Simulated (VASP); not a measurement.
# BaTiO3 (Amm2) in VASP: further runs

The runs below take BaTiO3 through single point, with r2SCAN.

Program: VASP 6.6.1. These are calculated values, not measurements. Logs are shortened: lines on timing, memory, paths and dates and some standing lists are left out, and cuts for length are marked.

## 1. The cell of the first run

It takes space group Amm2 (No. 38, orthorhombic). Conventional cell: a = 3.994 Å, b = 5.648 Å, c = 5.648 Å, α = 90.00°, β = 90.00°, γ = 90.00°. Within 3.6 Å of Ba (site symmetry mm2) lie 12 O at 2.71 to 2.94 Å and 8 Ti at 3.46 Å. Within 2.5 Å of Ti (site symmetry mm2) lie 6 O at 1.92 to 2.08 Å. Within 3.0 Å of O (site symmetry mm2) lie 2 Ti at 2.00 Å and 4 Ba at 2.71 to 2.94 Å and 8 O at 2.82 Å. Within 2.5 Å of O (site symmetry m) lie 2 Ti at 1.92 to 2.08 Å.

## 2. Single point, r2SCAN (all O atoms moved +0.113 Å, as atom 3 along Cartesian [1 -1 0])

Input file POSCAR:

```
BaTiO3
1.0
    3.9939696187      0.0000000000      0.0000000000
    0.0000000000      3.9939696187      0.0000000000
    0.0000000000      0.0000000000      3.9941038410
Ba Ti O
1 1 3
Direct
    0.0000000000      0.0000000000      0.0000000000
    0.5000000000      0.5000000000      0.5000000000
    0.5199174056      0.4800825944      0.0000000000
    0.5199174056     -0.0199174056      0.5000000000
    0.0199174056      0.4800825944      0.5000000000
```

Input file INCAR.step1:

```
PREC = Accurate
ENCUT = 520
ISMEAR = 0
SIGMA = 0.05
LREAL = False
LASPH = True
NELM = 80
NBANDS = 28
GGA = PE
ALGO = Normal
EDIFF = 1E-4
LWAVE = True
LCHARG = False
```

Input file INCAR.step2:

```
PREC = Accurate
ENCUT = 520
EDIFF = 1E-6
ISMEAR = 0
SIGMA = 0.05
LREAL = False
LASPH = True
NELM = 80
ALGO = Normal
ISIF = 2
LWAVE = False
LCHARG = True
METAGGA = R2SCAN
LMIXTAU = True
LELF = True
LVHAR = True
NBANDS = 28
ISTART = 1
```

Input file KPOINTS:

```
regular mesh
0
Gamma
  8 8 8
```

Potentials or basis: VASP PAW PBE potentials, release 64 (Ba_sv, Ti_sv, O).

Started as:

```console
$ cat potpaw_PBE.64/Ba_sv/POTCAR potpaw_PBE.64/Ti_sv/POTCAR potpaw_PBE.64/O/POTCAR > POTCAR
$ cp INCAR.step1 INCAR
$ mpirun -np 1 vasp_std > vasp.out
$ cp INCAR.step2 INCAR
$ mpirun -np 1 vasp_std > vasp.out
```

OUTCAR:

```text
PREC = Accurate
   ENCUT = 520
   EDIFF = 1E-6
   ISMEAR = 0
   LREAL = False
   LASPH = True
   NELM = 80
   ISIF = 2
   METAGGA = R2SCAN
   ISTART = 1

 ion  position               nearest neighbor table
   1  0.000  0.000  0.000-   3 2.71   4 2.77   5 2.77   4 2.77   5 2.77   3 2.83   3 2.83   4 2.88
                             4 2.88   5 2.88   5 2.88   3 2.94   2 3.46   2 3.46   2 3.46   2 3.46
   2  0.500  0.500  0.500-   4 1.92   5 1.92   3 2.00   3 2.00   5 2.08   4 2.08   1 3.46   1 3.46
                             1 3.46   1 3.46   1 3.46   1 3.46   1 3.46   1 3.46
   3  0.520  0.480  0.000-   2 2.00   2 2.00   1 2.71   1 2.83   1 2.83   1 2.94
   4  0.520  0.980  0.500-   2 1.92   2 2.08   1 2.77   1 2.77   1 2.88   1 2.88
   5  0.020  0.480  0.500-   2 1.92   2 2.08   1 2.77   1 2.77   1 2.88   1 2.88

  LATTYP: Found a simple tetragonal cell.
 ALAT       =     3.9939696187
 C/A-ratio  =     1.0000336062

  Lattice vectors:

 A1 = (   3.9939696187,   0.0000000000,   0.0000000000)
 A2 = (   0.0000000000,   3.9939696187,   0.0000000000)
 A3 = (   0.0000000000,   0.0000000000,   3.9941038410)

Analysis of symmetry for initial positions (statically):
=====================================================================
 Subroutine PRICEL returns:
 Original cell was already a primitive cell.

 Routine SETGRP: Setting up the symmetry group for a
 simple tetragonal supercell.

 Subroutine GETGRP returns: Found  4 space group operations
 (whereof  4 operations were pure point group operations)
 out of a pool of 16 trial point group operations.

The static configuration has the point symmetry C_2v.

Analysis of symmetry for dynamics (positions and initial velocities):
=====================================================================
 Subroutine PRICEL returns:
 Original cell was already a primitive cell.

 Routine SETGRP: Setting up the symmetry group for a
 simple tetragonal supercell.

 Subroutine GETGRP returns: Found  4 space group operations
 (whereof  4 operations were pure point group operations)
 out of a pool of 16 trial point group operations.

The dynamic configuration has the point symmetry C_2v.

 Subroutine INISYM returns: Found  4 space group operations
 (whereof  4 operations are pure point group operations),
 and found     1 'primitive' translations

[... 100 lines left out ...]
   EDIFF  = 0.1E-05   stopping-criterion for ELM
   LREAL  =      F    real-space projection
   EDIFFG = 0.1E-04   stopping-criterion for IOM
   NSW    =      0    number of steps for IOM
   IBRION =     -1    ionic relax: 0-MD 1-quasi-New 2-CG
   NFREE  =      0    steps in history (QN), initial steepest desc. (CG)
   ISIF   =      2    stress and relaxation
   ISYM   =      2    0-nonsym 1-usesym 2-fastsym
   POTIM  = 0.5000    time-step for ionic-motion
   TEBEG  =    0.0;   TEEND  =   0.0 temperature during run
   PSTRESS=    0.0 pullay stress
   NELECT =      40.0000    total number of electrons
   NUPDOWN=      -1.0000    fix difference up-down
   EMIN   =  10.00;   EMAX   =-10.00  energy-range for DOS
   EFERMI =   0.00;   METHOD = LEGACY
   ISMEAR =     0;   SIGMA  =   0.05  broadening in eV -4-tet -1-fermi 0-gaus
   EFERMI_NEDOS =   21; number of points for ismear=-14 and -15
   IALGO  =     38    algorithm
   IMIX   =      4    mixing-type and parameters
     AMIX     =   0.40;   BMIX     =  1.00
     AMIX_MAG =   1.60;   BMIX_MAG =  1.00
  volume/ion in A,a.u.               =      12.74        85.99
  Fermi-wavevector in a.u.,A,eV,Ry     =   1.401797  2.649013 26.735932  1.965036
  Thomas-Fermi vector in A             =   2.524623
   LORBIT       =      0    0 simple, 1 ext, 2 COOP (PROOUT), +10 PAW based schemes
   METAGGA = R2SCAN    functional components
   LHFCALC =     F    Hartree Fock is set to
   AEXX    =    0.0000 exact exchange contribution
   IVDW    =     0    specifies the selected vdW correction
   LEPSILON=     F    determine dielectric tensor
   LRPA    =     F    only Hartree local field effects (RPA)
 non-spin polarized calculation
 Gauss-broadening in eV      SIGMA  =   0.05
  energy-cutoff  :      520.00
  volume of cell :       63.71
 maximum number of plane-waves:      1747
 NGX is ok and might be reduce to    30

 number of electron      39.9999982 magnetization

 Free energy of the ion-electron system (eV)
  ---------------------------------------------------
  ext. energy  EPLUGINS =         0.00000000
  ---------------------------------------------------
  free energy    TOTEN  =       -74.22425621 eV

  energy without entropy =      -74.22425621  energy(sigma->0) =      -74.22425621

 E-fermi :   3.9779     XC(G=0): -11.9504

 val. band max:        3.5672891167   @ k =   0.5000   0.5000   0.5000
 cond. band min:       5.8672911145   @ k =   0.0000   0.0000   0.0000
 fundamental gap:      2.3000019978
 Fermi energy:         3.9778876192

 k-point     1 :       0.0000    0.0000    0.0000
  band No.  band energies     occupation
      1     -55.1941      2.00000
      2     -30.3713      2.00000
      3     -30.3711      2.00000
      4     -30.3559      2.00000
      5     -21.8754      2.00000
      6     -14.3003      2.00000
[... 733 lines left out ...]
     27      10.6566      0.00000
     28      12.8783      0.00000

 [... further k-points ...]

------------------------ aborting loop because EDIFF is reached ----------------------------------------

  FORCE on cell =-STRESS in cart. coord.  units (eV):
  Direction    XX          YY          ZZ          XY          YZ          ZX
  --------------------------------------------------------------------------------------
  -------------------------------------------------------------------------------------
  Total        1.3047544      1.3047544      0.9121547     -0.1723857      0.0000000      0.0000000
  in kB       32.8103216     32.8103216     22.9377180     -4.3349389      0.0000000      0.0000000
  external PRESSURE =      29.5194537 kB  Pullay stress =       0.0000000 kB

 VOLUME and BASIS-vectors are now :
 -----------------------------------------------------------------------------
  energy-cutoff  :      520.00
  volume of cell :       63.71
      direct lattice vectors                 reciprocal lattice vectors
     3.993969619  0.000000000  0.000000000     0.250377468  0.000000000  0.000000000
     0.000000000  3.993969619  0.000000000     0.000000000  0.250377468  0.000000000
     0.000000000  0.000000000  3.994103841     0.000000000  0.000000000  0.250369054

 POSITION                                       TOTAL-FORCE (eV/Angst)
 -----------------------------------------------------------------------------------
      0.00000      0.00000      0.00000         0.296775     -0.296775      0.000000
      1.99698      1.99698      1.99705        -0.159122      0.159122      0.000000
      2.07653      1.91744      0.00000        -0.179238      0.179238      0.000000
      2.07653      3.91442      1.99705        -0.173302     -0.214887      0.000000
      0.07955      1.91744      1.99705         0.214887      0.173302      0.000000
 -----------------------------------------------------------------------------------
    total drift:                                0.004902     -0.004902     -0.000000

  FREE ENERGIE OF THE ION-ELECTRON SYSTEM (eV)
  ---------------------------------------------------
  free  energy   TOTEN  =       -74.2242562140 eV

  energy  without entropy=      -74.2242562140  energy(sigma->0) =      -74.22425621
```

OUTCAR.step1:

```text
PREC = Accurate
   ENCUT = 520
   ISMEAR = 0
   LREAL = False
   LASPH = True
[... 979 lines left out ...]
      1.99698      1.99698      1.99705        -0.177168      0.177168      0.000000
      2.07653      1.91744      0.00000        -0.143404      0.143404      0.000000
      2.07653      3.91442      1.99705        -0.139604     -0.188750      0.000000
      0.07955      1.91744      1.99705         0.188750      0.139604      0.000000
 -----------------------------------------------------------------------------------
    total drift:                               -0.003090      0.003090     -0.000000

  FREE ENERGIE OF THE ION-ELECTRON SYSTEM (eV)
  ---------------------------------------------------
  free  energy   TOTEN  =       -39.9529924909 eV

  energy  without entropy=      -39.9529924909  energy(sigma->0) =      -39.95299249
```

OSZICAR.step1:

```text
N       E                     dE             d eps       ncg     rms          rms(c)
DAV:   1     0.437641647954E+03    0.43764E+03   -0.20941E+04  5880   0.155E+03
DAV:   2    -0.498577798737E+01   -0.44263E+03   -0.42175E+03  6808   0.429E+02
DAV:   3    -0.486922343111E+02   -0.43706E+02   -0.43338E+02  8132   0.133E+02
DAV:   4    -0.507843132668E+02   -0.20921E+01   -0.20877E+01  8900   0.248E+01
DAV:   5    -0.508463219547E+02   -0.62009E-01   -0.61999E-01  8000   0.329E+00    0.233E+01
DAV:   6    -0.401217165531E+02    0.10725E+02   -0.56694E+01  8384   0.672E+01    0.989E+00
DAV:   7    -0.401089174580E+02    0.12799E-01   -0.10121E+01  7868   0.232E+01    0.686E+00
DAV:   8    -0.399419219599E+02    0.16700E+00   -0.65023E-01  7252   0.722E+00    0.349E+00
DAV:   9    -0.399797967122E+02   -0.37875E-01   -0.32797E-01  8376   0.481E+00    0.152E+00
DAV:  10    -0.399558598272E+02    0.23937E-01   -0.15063E-01  6740   0.410E+00    0.492E-01
DAV:  11    -0.399529608863E+02    0.28989E-02   -0.13908E-02  7824   0.767E-01    0.119E-01
DAV:  12    -0.399529924909E+02   -0.31605E-04   -0.81101E-04  7012   0.244E-01
   1 F= -.39952992E+02 E0= -.39952992E+02  d E =-.272341E-28
```

Run time: 7.8 min. Hardware: 1 thread of Oxide Virtual Turin-like, shared host; peak memory 0.27 GiB.

Results:

```
Free energy            : -74.2243 eV
Pressure               : 3.0 GPa
Largest force          : 0.420 eV/Å
Band gap on the k mesh : 2.30 eV (least direct gap 2.54 eV)
```

Forces in eV/Å, atoms in the order of the input:
```
Ba   0.297 -0.297  0.000
Ti  -0.159  0.159  0.000
O   -0.179  0.179  0.000
O   -0.173 -0.215  0.000
O    0.215  0.173  0.000
```

Levels at points of the mesh, in eV from the valence-band top:
| k point | band 18 | band 19 | band 20 | band 21 | band 22 | band 23 |
| --- | --- | --- | --- | --- | --- | --- |
| (0.00, 0.00, 0.00) | -0.28 | -0.27 | -0.25 | 2.30 | 2.37 | 2.44 |
| (0.50, 0.00, 0.00) | -1.77 | -0.81 | -0.76 | 2.48 | 3.98 | 3.99 |
| (0.50, 0.50, 0.00) | -0.86 | -0.85 | -0.11 | 3.99 | 4.00 | 4.40 |
| (0.00, 0.00, 0.50) | -1.66 | -0.91 | -0.86 | 2.57 | 3.90 | 3.98 |
| (0.50, 0.00, 0.50) | -0.91 | -0.90 | -0.09 | 3.96 | 4.00 | 4.40 |
| (0.50, 0.50, 0.50) | -0.04 | -0.02 | 0.00 | 4.61 | 4.64 | 4.66 |

Caveat: the cell differs from its parent crystal (all O atoms moved +0.113 Å, as atom 3 along Cartesian [1 -1 0]); the PAW data sets were made with another functional, which shifts forces and pressure a little; spin-orbit coupling is left out, which moves the levels of the heavy elements. A k mesh can miss the band edges.

## 3. Single point, r2SCAN (all O atoms moved +0.037 Å, as atom 3 along Cartesian [1 -1 0])

Input file POSCAR:

```
BaTiO3
1.0
    3.9939696187      0.0000000000      0.0000000000
    0.0000000000      3.9939696187      0.0000000000
    0.0000000000      0.0000000000      3.9941038410
Ba Ti O
1 1 3
Direct
    0.0000000000      0.0000000000      0.0000000000
    0.5000000000      0.5000000000      0.5000000000
    0.5066391352      0.4933608648      0.0000000000
    0.5066391352     -0.0066391352      0.5000000000
    0.0066391352      0.4933608648      0.5000000000
```

Input file INCAR.step1:

```
PREC     = Accurate       # precision mode
ENCUT    = 520            # plane-wave cutoff, eV
ISMEAR   = 0              # smearing method
SIGMA    = 0.05           # smearing width, eV
LREAL    = F              # projectors in reciprocal space
LASPH    = T              # aspherical terms in the spheres
NELM     = 100            # most SCF steps
NBANDS   = 28             # bands
GGA      = PE             # functional
ALGO     = Normal         # electronic algorithm
EDIFF    = 1E-4           # SCF threshold, eV
LWAVE    = T              # write WAVECAR
LCHARG   = F              # write CHGCAR
```

Input file INCAR.step2:

```
PREC     = Accurate       # precision mode
ENCUT    = 520            # plane-wave cutoff, eV
EDIFF    = 1E-6           # SCF threshold, eV
ISMEAR   = 0              # smearing method
SIGMA    = 0.05           # smearing width, eV
LREAL    = F              # projectors in reciprocal space
LASPH    = T              # aspherical terms in the spheres
NELM     = 100            # most SCF steps
ALGO     = Normal         # electronic algorithm
ISIF     = 2              # what is computed and relaxed
LWAVE    = F              # write WAVECAR
LCHARG   = F              # write CHGCAR
METAGGA  = R2SCAN         # meta-GGA
LMIXTAU  = T            
NBANDS   = 28             # bands
ISTART   = 1
```

Input file KPOINTS:

```
Automatic mesh
0
Gamma
  8 8 8
```

Potentials or basis: VASP PAW PBE potentials, release 64 (Ba_sv, Ti_sv, O).

Started as:

```console
$ cat potpaw_PBE.64/Ba_sv/POTCAR potpaw_PBE.64/Ti_sv/POTCAR potpaw_PBE.64/O/POTCAR > POTCAR
$ cp INCAR.step1 INCAR
$ mpirun -np 1 vasp_std > vasp.out
$ cp INCAR.step2 INCAR
$ mpirun -np 1 vasp_std > vasp.out
```

Run time: 9.3 min. Hardware: 1 thread of Oxide Virtual Turin-like, shared host; peak memory 0.27 GiB.

The run converged. Its results:

```
Free energy            : -74.2302 eV
Pressure               : 2.1 GPa
Largest force          : 0.135 eV/Å
Band gap on the k mesh : 2.17 eV (least direct gap 2.33 eV)
```

Forces on the atoms (eV/Å):
```
Ba   0.096 -0.096  0.000
Ti  -0.086  0.086  0.000
O   -0.053  0.053  0.000
O   -0.054 -0.098  0.000
O    0.098  0.054  0.000
```

Stress tensor (GPa, compression positive):
```
 2.14 -0.05  0.00
-0.05  2.14  0.00
 0.00  0.00  2.02
```

Levels at points of the mesh, in eV from the valence-band top:
```tsv
k point	band 17	band 18	band 19	band 20	band 21	band 22	band 23	band 24
(0.00, 0.00, 0.00)	-1.14	-0.17	-0.17	-0.16	2.17	2.18	2.19	4.23
(0.50, 0.00, 0.00)	-1.84	-1.82	-0.76	-0.75	2.32	3.90	3.90	4.24
(0.50, 0.50, 0.00)	-1.77	-0.88	-0.88	-0.09	3.90	3.91	4.35	5.15
(0.00, 0.00, 0.50)	-1.83	-1.80	-0.77	-0.76	2.34	3.89	3.90	4.25
(0.50, 0.00, 0.50)	-1.78	-0.89	-0.89	-0.09	3.90	3.91	4.35	5.15
(0.50, 0.50, 0.50)	-2.41	0.00	0.00	0.00	4.59	4.59	4.59	7.43
```

Caveat: the cell differs from its parent crystal (all O atoms moved +0.037 Å, as atom 3 along Cartesian [1 -1 0]); the PAW data sets were made with another functional, which shifts forces and pressure a little; spin-orbit coupling is left out, which moves the levels of the heavy elements.
